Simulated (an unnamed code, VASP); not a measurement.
Two plane-wave programs on H2PbO3

```
H Pb O
1.0
     4.58572    0.00000    0.00000
    -2.29286    3.97135    0.00000
     0.00000    0.00000    3.64967
H Pb O
2 1 3
Direct
  0.66667 0.33333 0.27279
  0.33333 0.66667 0.27279
  0.00000 0.00000 0.67952
  0.50000 0.50000 0.32285
  0.50000 0.00000 0.32285
  0.00000 0.50000 0.32285
```

Change from the starting cell: species swapped into the ErCo3Ge2 type (P6mm, No. 183).

Alike in both runs: functional PBE; k mesh 6 × 6 × 6; occupations gaussian, width 0.1 eV; no spin polarisation.

The unnamed code relaxed the structure, and its values are those at the end. VASP's run is a single point on that final structure, the one shown.

|  | VASP | unnamed code |
| --- | --- | --- |
| version | VASP 6.6.1 | unnamed code |
| potentials or method | VASP PAW PBE potentials, release 64 (H, Pb_d, O) | scalar-relativistic, plane waves, PAW |
| plane-wave cutoff (eV) | 520 | 420 |
| valence electrons in the cell | 34 | 34 |

VASP gave:

* gap on the k mesh at the Fermi level (eV): none
* pressure (GPa): 0.1
* rms of the force components (eV/Å): 0.004

Task: What did the unnamed code give for the same quantities?

Result: gap on the k mesh at the Fermi level (eV): none; pressure (GPa): 0.3; rms of the force components (eV/Å): 0.008.

A gap of «none» marks a metal or a gap that the smearing closes.

Spin-orbit coupling is off throughout.

How long it took:

|  | unnamed code | VASP |
| --- | --- | --- |
| wall time | 81 s | not given |
| run on | 1 thread | 1 core |
| processor | Arm Neoverse V1 | Intel Xeon 6975P-C (Granite Rapids) |
| launch command | `dft run input.yaml --threads 1 --pin off --max-ram 2048MiB --backend cpu --events-out ev --progress --plain --runs-dir out` | `mpirun -np 1 vasp_std > vasp.out` |

Each run was timed once on a shared host, so it is rough. The unnamed code's time covers its whole relaxation, of 15 steps. The unnamed code was a development build. These times show the scale of the cost.
